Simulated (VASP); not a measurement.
# Sc3BS (Pm-3m) in VASP: single point with r2SCAN

Aim: the single point of Sc3BS with r2SCAN.

Everything below comes from runs of VASP 6.6.1. Logs are shortened: lines on timing, memory, paths and dates and some standing lists are left out, and cuts for length are marked.

### Step 1. The cell of the first run

Symmetry: Pm-3m, No. 221, cubic system. Conventional cell: a = 4.553 Å, b = 4.553 Å, c = 4.553 Å, α = 90.00°, β = 90.00°, γ = 90.00°. Within 4.2 Å of S (site symmetry m-3m) lie 12 Sc at 3.22 Å and 8 B at 3.94 Å. B (site symmetry m-3m) has 6 Sc at 2.28 Å within 3.0 Å. Sc (site symmetry 4/mmm) has 2 B at 2.28 Å within 3.0 Å.

### Step 2. Single point, r2SCAN

File POSCAR:

```
Sc3BS
1.0
    4.5525266580      0.0000000000      0.0000000000
    0.0000000000      4.5525266580      0.0000000000
    0.0000000000      0.0000000000      4.5525266580
S B Sc
1 1 3
Direct
    0.0000000000      0.0000000000      0.0000000000
    0.5000000000      0.5000000000      0.5000000000
    0.0000000000      0.5000000000      0.5000000000
    0.5000000000      0.0000000000      0.5000000000
    0.5000000000      0.5000000000      0.0000000000
```

File INCAR.step1:

```
ALGO = Normal ; EDIFF = 1E-5
ENCUT = 550 ; GGA = PE
GGA_COMPAT = False ; ISMEAR = -1
LASPH = True ; LCHARG = False
LREAL = False ; LWAVE = True
NBANDS = 29 ; NELM = 120
PREC = Accurate ; SIGMA = 0.1
```

File INCAR.step2:

```
ALGO = Normal ; EDIFF = 1E-6
ENCUT = 550 ; GGA_COMPAT = False
ISIF = 2 ; ISMEAR = -1
ISTART = 1 ; LASPH = True
LCHARG = False ; LMIXTAU = True
LREAL = False ; LWAVE = False
METAGGA = R2SCAN ; NBANDS = 29
NELM = 120 ; PREC = Accurate
SIGMA = 0.1
```

File KPOINTS:

```
k-points
0
Gamma
  8 8 8
```

Potentials or basis: VASP PAW PBE potentials, release 64 (S, B, Sc_sv).

Launch:

```bash
cat potpaw_PBE.64/S/POTCAR potpaw_PBE.64/B/POTCAR potpaw_PBE.64/Sc_sv/POTCAR > POTCAR
cp INCAR.step1 INCAR
mpirun -np 1 vasp_std > vasp.out
cp INCAR.step2 INCAR
mpirun -np 1 vasp_std > vasp.out
```

OUTCAR:

```text
EDIFF = 1E-6
   ENCUT = 550
   ISIF = 2
   ISMEAR = -1
   ISTART = 1
   LASPH = True
   LREAL = False
   METAGGA = R2SCAN
   NELM = 120
   PREC = Accurate

 ion  position               nearest neighbor table
   1  0.000  0.000  0.000-
   2  0.500  0.500  0.500-   3 2.28   4 2.28   5 2.28   5 2.28   4 2.28   3 2.28
   3  0.000  0.500  0.500-   2 2.28   2 2.28   5 3.22   5 3.22   4 3.22   4 3.22   4 3.22   5 3.22
                             5 3.22   4 3.22
   4  0.500  0.000  0.500-   2 2.28   2 2.28   5 3.22   5 3.22   3 3.22   3 3.22   5 3.22   5 3.22
                             3 3.22   3 3.22
   5  0.500  0.500  0.000-   2 2.28   2 2.28   4 3.22   3 3.22   3 3.22   4 3.22   4 3.22   4 3.22
                             3 3.22   3 3.22

  LATTYP: Found a simple cubic cell.
 ALAT       =     4.5525266580

  Lattice vectors:

 A1 = (   4.5525266580,   0.0000000000,   0.0000000000)
 A2 = (   0.0000000000,   4.5525266580,   0.0000000000)
 A3 = (   0.0000000000,   0.0000000000,   4.5525266580)

Analysis of symmetry for initial positions (statically):
=====================================================================
 Subroutine PRICEL returns:
 Original cell was already a primitive cell.

 Routine SETGRP: Setting up the symmetry group for a
 simple cubic supercell.

 Subroutine GETGRP returns: Found 48 space group operations
 (whereof 48 operations were pure point group operations)
 out of a pool of 48 trial point group operations.

The static configuration has the point symmetry O_h .

Analysis of symmetry for dynamics (positions and initial velocities):
=====================================================================
 Subroutine PRICEL returns:
 Original cell was already a primitive cell.

 Routine SETGRP: Setting up the symmetry group for a
 simple cubic supercell.

 Subroutine GETGRP returns: Found 48 space group operations
 (whereof 48 operations were pure point group operations)
 out of a pool of 48 trial point group operations.

The dynamic configuration has the point symmetry O_h .

 Subroutine INISYM returns: Found 48 space group operations
 (whereof 48 operations are pure point group operations),
 and found     1 'primitive' translations

----------------------------------------------------------------------------------------

                                     Primitive cell

  volume of cell :      94.3534

  direct lattice vectors                    reciprocal lattice vectors
     4.552526658  0.000000000  0.000000000     0.219658241  0.000000000  0.000000000
     0.000000000  4.552526658  0.000000000     0.000000000  0.219658241  0.000000000
     0.000000000  0.000000000  4.552526658     0.000000000  0.000000000  0.219658241

  length of vectors
     4.552526658  4.552526658  4.552526658     0.219658241  0.219658241  0.219658241

  position of ions in fractional coordinates (direct lattice)
     0.000000000  0.000000000  0.000000000
     0.500000000  0.500000000  0.500000000
     0.000000000  0.500000000  0.500000000
     0.500000000  0.000000000  0.500000000
     0.500000000  0.500000000  0.000000000

  ion indices of the primitive-cell ions
   primitive index   ion index
                 1           1
                 2           2
                 3           3
                 4           4
                 5           5

----------------------------------------------------------------------------------------

 KPOINTS: k-points

Automatic generation of k-mesh.
 Grid dimensions read from file:
 generate k-points for:    8    8    8

 Generating k-lattice:

  Cartesian coordinates                     Fractional coordinates (reciprocal lattice)
     0.027457280  0.000000000  0.000000000     0.125000000  0.000000000  0.000000000
     0.000000000  0.027457280  0.000000000     0.000000000  0.125000000  0.000000000
     0.000000000  0.000000000  0.027457280     0.000000000  0.000000000  0.125000000

  Length of vectors
     0.027457280  0.027457280  0.027457280

  Shift w.r.t. Gamma in fractional coordinates (k-lattice)
     0.000000000  0.000000000  0.000000000

 Subroutine IBZKPT returns following result:
 ===========================================

 Found     35 irreducible k-points:

 Following reciprocal coordinates:
            Coordinates               Weight
  0.000000  0.000000  0.000000      1.000000
  0.125000  0.000000  0.000000      6.000000
  0.250000  0.000000  0.000000      6.000000
  0.375000  0.000000  0.000000      6.000000
  0.500000  0.000000  0.000000      3.000000
  0.125000  0.125000  0.000000     12.000000
[... 16 lines left out ...]
  0.375000  0.375000  0.125000     24.000000
  0.500000  0.375000  0.125000     24.000000
 [... further k-points ...]
   k-points           NKPTS =     35   k-points in BZ     NKDIM =     35   number of bands    NBANDS=     29
   number of dos      NEDOS =    301   number of ions     NIONS =      5
   total plane-waves  NPLWV =  46656
   dimension x,y,z NGX =    36 NGY =   36 NGZ =   36
   dimension x,y,z NGXF=    72 NGYF=   72 NGZF=   72
   ions per type =               1   1   3
   NGX,Y,Z   is equivalent  to a cutoff of  13.15, 13.15, 13.15 a.u.
   NGXF,Y,Z  is equivalent  to a cutoff of  26.29, 26.29, 26.29 a.u.
 SYSTEM =  unknown system
   PREC   = accura    normal or accurate (medium, high low for compatibility)
   ISTART =      1    job   : 0-new  1-cont  2-samecut
   ICHARG =      0    charge: 1-file 2-atom 10-const
   ISPIN  =      1    spin polarized calculation?
   LNONCOLLINEAR =      F non collinear calculations
   LSORBIT =      F    spin-orbit coupling
   LASPH  =      T    aspherical Exc in radial PAW
   ENCUT  =  550.0 eV  40.42 Ry    6.36 a.u.   8.71  8.71  8.71*2*pi/ulx,y,z
   NELM   =    120;   NELMIN=  2; NELMDL=  0     # of ELM steps
   EDIFF  = 0.1E-05   stopping-criterion for ELM
   LREAL  =      F    real-space projection
[... 7 lines left out ...]
   TEBEG  =    0.0;   TEEND  =   0.0 temperature during run
   PSTRESS=    0.0 pullay stress
   NELECT =      42.0000    total number of electrons
   NUPDOWN=      -1.0000    fix difference up-down
   EMIN   =  10.00;   EMAX   =-10.00  energy-range for DOS
   EFERMI =   0.00;   METHOD = LEGACY
   ISMEAR =    -1;   SIGMA  =   0.10  broadening in eV -4-tet -1-fermi 0-gaus
   EFERMI_NEDOS =   21; number of points for ismear=-14 and -15
   IALGO  =     38    algorithm
   IMIX   =      4    mixing-type and parameters
     AMIX     =   0.40;   BMIX     =  1.00
     AMIX_MAG =   1.60;   BMIX_MAG =  1.00
  volume/ion in A,a.u.               =      18.87       127.35
  Fermi-wavevector in a.u.,A,eV,Ry     =   1.249987  2.362133 21.258654  1.562467
  Thomas-Fermi vector in A             =   2.384002
   LORBIT       =      0    0 simple, 1 ext, 2 COOP (PROOUT), +10 PAW based schemes
   METAGGA = R2SCAN    functional components
   LHFCALC =     F    Hartree Fock is set to
   AEXX    =    0.0000 exact exchange contribution
   IVDW    =     0    specifies the selected vdW correction
   LEPSILON=     F    determine dielectric tensor
   LRPA    =     F    only Hartree local field effects (RPA)
 non-spin polarized calculation
  energy-cutoff  :      550.00
  volume of cell :       94.35
 maximum number of plane-waves:      2800
 NGX is ok and might be reduce to    36

 number of electron      42.0000017 magnetization

 Free energy of the ion-electron system (eV)
  ---------------------------------------------------
  ext. energy  EPLUGINS =         0.00000000
  ---------------------------------------------------
  free energy    TOTEN  =       -52.04111609 eV

  energy without entropy =      -51.91867822  energy(sigma->0) =      -51.97989715

 E-fermi :   5.5148     XC(G=0): -10.7948

 val. band max:        5.4915648274   @ k =   0.3750   0.0000   0.0000
 cond. band min:       5.5163356685   @ k =   0.5000   0.1250   0.1250
 fundamental gap:      0.0247708411
 Fermi energy:         5.5148141007

 k-point     1 :       0.0000    0.0000    0.0000
  band No.  band energies     occupation
      1     -46.3971      2.00000
      2     -46.3186      2.00000
      3     -46.3186      2.00000
      4     -24.2608      2.00000
      5     -24.2608      2.00000
      6     -24.2608      2.00000
[... 21 lines left out ...]
     28       7.5398      0.00000
     29       7.5398      0.00000

 k-point     2 :       0.1250    0.0000    0.0000
  band No.  band energies     occupation
      1     -46.3945      2.00000
      2     -46.3212      2.00000
      3     -46.3186      2.00000
      4     -24.2543      2.00000
      5     -24.2543      2.00000
      6     -24.2527      2.00000
[... 21 lines left out ...]
     28       7.6280      0.00000
     29       7.6280      0.00000

 k-point     3 :       0.2500    0.0000    0.0000
  band No.  band energies     occupation
      1     -46.3871      2.00000
      2     -46.3286      2.00000
      3     -46.3185      2.00000
      4     -24.2367      2.00000
      5     -24.2367      2.00000
      6     -24.2316      2.00000
[... 21 lines left out ...]
     28       7.8705      0.00000
     29       7.8705      0.00000

 k-point     4 :       0.3750    0.0000    0.0000
  band No.  band energies     occupation
      1     -46.3771      2.00000
      2     -46.3386      2.00000
      3     -46.3184      2.00000
      4     -24.2142      2.00000
      5     -24.2142      2.00000
      6     -24.2070      2.00000
[... 597 lines left out ...]
     28       7.7015      0.00000
     29       7.8978      0.00000

 k-point    23 :       0.3750    0.3750    0.1250
  band No.  band energies     occupation
      1     -46.3598      2.00000
      2     -46.3408      2.00000
      3     -46.3333      2.00000
      4     -24.2821      2.00000
      5     -24.2225      2.00000
      6     -24.2085      2.00000
[... 21 lines left out ...]
     28       7.6866      0.00000
     29       7.8945      0.00000

 k-point    24 :       0.5000    0.3750    0.1250
  band No.  band energies     occupation
      1     -46.3539      2.00000
      2     -46.3447      2.00000
      3     -46.3353      2.00000
      4     -24.2889      2.00000
      5     -24.2170      2.00000
      6     -24.2121      2.00000
[... 21 lines left out ...]
     28       7.7416      0.00000
     29       7.9887      0.00000

 [... further k-points ...]

------------------------ aborting loop because EDIFF is reached ----------------------------------------

  FORCE on cell =-STRESS in cart. coord.  units (eV):
  Direction    XX          YY          ZZ          XY          YZ          ZX
  --------------------------------------------------------------------------------------
  -------------------------------------------------------------------------------------
  Total        0.2360399      0.2360399      0.2360399     -0.0000000     -0.0000000     -0.0000000
  in kB        4.0080992      4.0080992      4.0080992     -0.0000000     -0.0000000     -0.0000000
  external PRESSURE =       4.0080992 kB  Pullay stress =       0.0000000 kB

 VOLUME and BASIS-vectors are now :
 -----------------------------------------------------------------------------
  energy-cutoff  :      550.00
  volume of cell :       94.35
      direct lattice vectors                 reciprocal lattice vectors
     4.552526658  0.000000000  0.000000000     0.219658241  0.000000000  0.000000000
     0.000000000  4.552526658  0.000000000     0.000000000  0.219658241  0.000000000
     0.000000000  0.000000000  4.552526658     0.000000000  0.000000000  0.219658241

 POSITION                                       TOTAL-FORCE (eV/Angst)
 -----------------------------------------------------------------------------------
      0.00000      0.00000      0.00000         0.000000      0.000000      0.000000
      2.27626      2.27626      2.27626         0.000000      0.000000      0.000000
      0.00000      2.27626      2.27626         0.000000      0.000000      0.000000
      2.27626      0.00000      2.27626         0.000000      0.000000      0.000000
      2.27626      2.27626      0.00000         0.000000      0.000000      0.000000
 -----------------------------------------------------------------------------------
    total drift:                                0.000000      0.000000      0.000000

  FREE ENERGIE OF THE ION-ELECTRON SYSTEM (eV)
  ---------------------------------------------------
  free  energy   TOTEN  =       -52.0411160873 eV

  energy  without entropy=      -51.9186782179  energy(sigma->0) =      -51.97989715
```

It took 4.5 min on 1 thread of Intel Xeon 8481C, shared host; peak memory 0.27 GiB.

Results:

```yaml
Free_energy: -52.0411 eV
Pressure: 0.4 GPa
Band_gap_on_the_k_mesh: zero (bands 21 and 22 overlap by 1.70 eV)
```

Levels at points of the mesh, in eV from the Fermi level:
```
           k point  band 18  band 19  band 20  band 21  band 22  band 23
(0.00, 0.00, 0.00)    -1.32    -1.32    -0.85    -0.78    -0.78    -0.78
(0.50, 0.00, 0.00)    -2.81    -1.41    -1.41    -0.31    -0.24     0.33
(0.50, 0.50, 0.00)    -2.65    -2.65    -1.98     0.63     0.63     1.10
(0.50, 0.50, 0.50)    -3.89    -3.89    -3.89     0.71     0.95     0.95
```

Caveat: the PAW data sets were made with another functional, which shifts forces and pressure a little.

The gap in the log of VASP goes by the Fermi energy; the results here count the filled bands.